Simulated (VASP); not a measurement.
# B (P6/mmm) in VASP: a series of runs, part 2 of 2

VASP 6.6.1. Earlier steps stand in the parts before.

**3. Single point, PBE (6.15 Å³/atom)**

This run uses another cell than the first one, of 6.15 Å³/atom.

Contents of INCAR:

```
ALGO = Normal ; EDIFF = 1E-6
ENCUT = 500 ; GGA = PE
GGA_COMPAT = False ; ISIF = 2
ISMEAR = -1 ; LASPH = True
LCHARG = False ; LREAL = False
LWAVE = False ; NBANDS = 12
NELM = 120 ; PREC = Accurate
SIGMA = 0.1
```

Contents of KPOINTS:

```
k-points
0
Gamma
  14 14 13
```

Contents of POSCAR:

```
B
1.0
    2.7843351189      0.0000000000      0.0000000000
   -1.3921675594      2.4113049456      0.0000000000
    0.0000000000      0.0000000000      2.7483857899
B
3
Direct
    0.0000000000      0.0000000000      0.0000000000
    0.3333333333      0.6666666667      0.5000000000
    0.6666666667      0.3333333333      0.5000000000
```

Potentials or basis: VASP PAW PBE potentials, release 64 (B).

Command:

```console
cat potpaw_PBE.64/B/POTCAR > POTCAR
mpirun -np 1 vasp_std > vasp.out
```

OUTCAR:

```text
EDIFF = 1E-6
   ENCUT = 500
   GGA = PE
   ISIF = 2
   ISMEAR = -1
   LASPH = True
   LREAL = False
   NELM = 120
   PREC = Accurate

 ion  position               nearest neighbor table
   1  0.000  0.000  0.000-   2 2.11   3 2.11   2 2.11   3 2.11   2 2.11   2 2.11   3 2.11   3 2.11
                             3 2.11   3 2.11   2 2.11   2 2.11
   2  0.333  0.667  0.500-   3 1.61   3 1.61   3 1.61   1 2.11   1 2.11   1 2.11   1 2.11   1 2.11
                             1 2.11
   3  0.667  0.333  0.500-   2 1.61   2 1.61   2 1.61   1 2.11   1 2.11   1 2.11   1 2.11   1 2.11
                             1 2.11

  LATTYP: Found a hexagonal cell.
 ALAT       =     2.7843351189
 C/A-ratio  =     0.9870887205

  Lattice vectors:

 A1 = (   2.7843351189,   0.0000000000,   0.0000000000)
 A2 = (  -1.3921675594,   2.4113049456,   0.0000000000)
 A3 = (   0.0000000000,   0.0000000000,   2.7483857899)

Analysis of symmetry for initial positions (statically):
=====================================================================
 Subroutine PRICEL returns:
 Original cell was already a primitive cell.

 Routine SETGRP: Setting up the symmetry group for a
 hexagonal supercell.

 Subroutine GETGRP returns: Found 24 space group operations
 (whereof 24 operations were pure point group operations)
 out of a pool of 24 trial point group operations.

The static configuration has the point symmetry D_6h.

Analysis of symmetry for dynamics (positions and initial velocities):
=====================================================================
 Subroutine PRICEL returns:
 Original cell was already a primitive cell.

 Routine SETGRP: Setting up the symmetry group for a
 hexagonal supercell.

 Subroutine GETGRP returns: Found 24 space group operations
 (whereof 24 operations were pure point group operations)
 out of a pool of 24 trial point group operations.

The dynamic configuration has the point symmetry D_6h.

 Subroutine INISYM returns: Found 24 space group operations
 (whereof 24 operations are pure point group operations),
 and found     1 'primitive' translations

----------------------------------------------------------------------------------------

                                     Primitive cell

  volume of cell :      18.4523

  direct lattice vectors                    reciprocal lattice vectors
     2.784335119  0.000000000  0.000000000     0.359152170  0.207356602  0.000000000
    -1.392167559  2.411304946  0.000000000     0.000000000  0.414713204  0.000000000
     0.000000000  0.000000000  2.748385790     0.000000000  0.000000000  0.363849938

  length of vectors
     2.784335119  2.784335119  2.748385790     0.414713204  0.414713204  0.363849938

  position of ions in fractional coordinates (direct lattice)
     0.000000000  0.000000000  0.000000000
     0.333333333  0.666666667  0.500000000
     0.666666667  0.333333333  0.500000000

  ion indices of the primitive-cell ions
   primitive index   ion index
                 1           1
                 2           2
                 3           3

----------------------------------------------------------------------------------------

 KPOINTS: k-points

Automatic generation of k-mesh.
[... 48 lines left out ...]
   k-points           NKPTS =    168   k-points in BZ     NKDIM =    168   number of bands    NBANDS=     12
   number of dos      NEDOS =    301   number of ions     NIONS =      3
   total plane-waves  NPLWV =   8000
   dimension x,y,z NGX =    20 NGY =   20 NGZ =   20
   dimension x,y,z NGXF=    40 NGYF=   40 NGZF=   40
   ions per type =               3
   NGX,Y,Z   is equivalent  to a cutoff of  11.94, 11.94, 12.10 a.u.
   NGXF,Y,Z  is equivalent  to a cutoff of  23.88, 23.88, 24.20 a.u.
 SYSTEM =  unknown system
   PREC   = accura    normal or accurate (medium, high low for compatibility)
   ISTART =      0    job   : 0-new  1-cont  2-samecut
   ICHARG =      2    charge: 1-file 2-atom 10-const
   ISPIN  =      1    spin polarized calculation?
   LNONCOLLINEAR =      F non collinear calculations
   LSORBIT =      F    spin-orbit coupling
   LASPH  =      T    aspherical Exc in radial PAW
   ENCUT  =  500.0 eV  36.75 Ry    6.06 a.u.   5.08  5.08  5.01*2*pi/ulx,y,z
   NELM   =    120;   NELMIN=  2; NELMDL= -5     # of ELM steps
   EDIFF  = 0.1E-05   stopping-criterion for ELM
   LREAL  =      F    real-space projection
   EDIFFG = 0.1E-04   stopping-criterion for IOM
   NSW    =      0    number of steps for IOM
   IBRION =     -1    ionic relax: 0-MD 1-quasi-New 2-CG
   NFREE  =      0    steps in history (QN), initial steepest desc. (CG)
   ISIF   =      2    stress and relaxation
   ISYM   =      2    0-nonsym 1-usesym 2-fastsym
   POTIM  = 0.5000    time-step for ionic-motion
   TEBEG  =    0.0;   TEEND  =   0.0 temperature during run
   PSTRESS=    0.0 pullay stress
   NELECT =       9.0000    total number of electrons
   NUPDOWN=      -1.0000    fix difference up-down
   EMIN   =  10.00;   EMAX   =-10.00  energy-range for DOS
   EFERMI =   0.00;   METHOD = LEGACY
   ISMEAR =    -1;   SIGMA  =   0.10  broadening in eV -4-tet -1-fermi 0-gaus
   EFERMI_NEDOS =   21; number of points for ismear=-14 and -15
   IALGO  =     38    algorithm
   IMIX   =      4    mixing-type and parameters
     AMIX     =   0.40;   BMIX     =  1.00
     AMIX_MAG =   1.60;   BMIX_MAG =  1.00
  volume/ion in A,a.u.               =       6.15        41.51
  Fermi-wavevector in a.u.,A,eV,Ry     =   1.288661  2.435215 22.594463  1.660646
  Thomas-Fermi vector in A             =   2.420601
   LORBIT       =      0    0 simple, 1 ext, 2 COOP (PROOUT), +10 PAW based schemes
   GGA     = PE    functional components
   LHFCALC =     F    Hartree Fock is set to
   AEXX    =    0.0000 exact exchange contribution
   IVDW    =     0    specifies the selected vdW correction
   LEPSILON=     F    determine dielectric tensor
   LRPA    =     F    only Hartree local field effects (RPA)
 non-spin polarized calculation
  energy-cutoff  :      500.00
  volume of cell :       18.45
 maximum number of plane-waves:       484
   NGX = 11   NGY = 11   NGZ = 11

 number of electron       9.0000000 magnetization

 Free energy of the ion-electron system (eV)
  ---------------------------------------------------
  ext. energy  EPLUGINS =         0.00000000
  ---------------------------------------------------
  free energy    TOTEN  =       -16.94785319 eV

  energy without entropy =      -16.93419286  energy(sigma->0) =      -16.94102303

 E-fermi :   9.0560     XC(G=0): -12.6841

 val. band max:        9.0489008071   @ k =   0.3571   0.2857   0.1538
 cond. band min:       9.0864436424   @ k =   0.2857   0.2143   0.2308
 fundamental gap:      0.0375428353
 Fermi energy:         9.0560167530

 k-point     1 :       0.0000    0.0000    0.0000
  band No.  band energies     occupation
      1      -8.7523      2.00000
      2       4.4415      2.00000
      3       7.9121      1.99998
      4       7.9121      1.99998
      5       9.9147      0.00037
      6       9.9147      0.00037
      7      11.7947      0.00000
      8      19.1519      0.00000
      9      19.5306      0.00000
     10      20.7984      0.00000
     11      22.2247      0.00000
     12      23.7699      0.00000
[... 331 lines left out ...]
 k-point    24 :       0.3571    0.2857    0.0000
  band No.  band energies     occupation
      1      -2.7840      2.00000
      2      -2.4253      2.00000
      3      -1.2271      2.00000
      4      11.4495      0.00000
      5      12.0272      0.00000
      6      13.4260      0.00000
      7      13.7349      0.00000
      8      15.0436      0.00000
      9      15.4788      0.00000
     10      19.4681      0.00000
     11      21.4377      0.00000
     12      24.6274      0.00000

 [... further k-points ...]

------------------------ aborting loop because EDIFF is reached ----------------------------------------

  FORCE on cell =-STRESS in cart. coord.  units (eV):
  Direction    XX          YY          ZZ          XY          YZ          ZX
  --------------------------------------------------------------------------------------
  -------------------------------------------------------------------------------------
  Total        3.0445565      3.0445565      1.6038227      0.0000000      0.0000000     -0.0000000
  in kB      264.3524157    264.3524157    139.2565445      0.0000000      0.0000000     -0.0000000
  external PRESSURE =     222.6537920 kB  Pullay stress =       0.0000000 kB

 VOLUME and BASIS-vectors are now :
 -----------------------------------------------------------------------------
  energy-cutoff  :      500.00
  volume of cell :       18.45
      direct lattice vectors                 reciprocal lattice vectors
     2.784335119  0.000000000  0.000000000     0.359152170  0.207356602  0.000000000
    -1.392167559  2.411304946  0.000000000     0.000000000  0.414713204  0.000000000
     0.000000000  0.000000000  2.748385790     0.000000000  0.000000000  0.363849938

 POSITION                                       TOTAL-FORCE (eV/Angst)
 -----------------------------------------------------------------------------------
      0.00000      0.00000      0.00000         0.000000      0.000000     -0.000000
     -0.00000      1.60754      1.37419        -0.000000      0.000000      0.000000
      1.39217      0.80377      1.37419         0.000000      0.000000     -0.000000
 -----------------------------------------------------------------------------------
    total drift:                               -0.000000      0.000000     -0.000000

  FREE ENERGIE OF THE ION-ELECTRON SYSTEM (eV)
  ---------------------------------------------------
  free  energy   TOTEN  =       -16.9478531937 eV

  energy  without entropy=      -16.9341928573  energy(sigma->0) =      -16.94102303
```

It used 18 s of CPU time on 1 thread of Intel(R) Xeon(R) Processor (Emerald Rapids), on a shared host.

What came out:

```yaml
Free_energy: -16.9479 eV
Pressure: 22.3 GPa
Band_gap_on_the_k_mesh: zero (an odd number of electrons rules out a gap without spin polarisation)
```

Caveat: the stress differs along the axes, from 14 to 26 GPa; an odd number of electrons without spin polarisation forces a metal; a magnetic or distorted state may lie lower.

The gap in the log of VASP goes by the Fermi energy; the results here count the filled bands.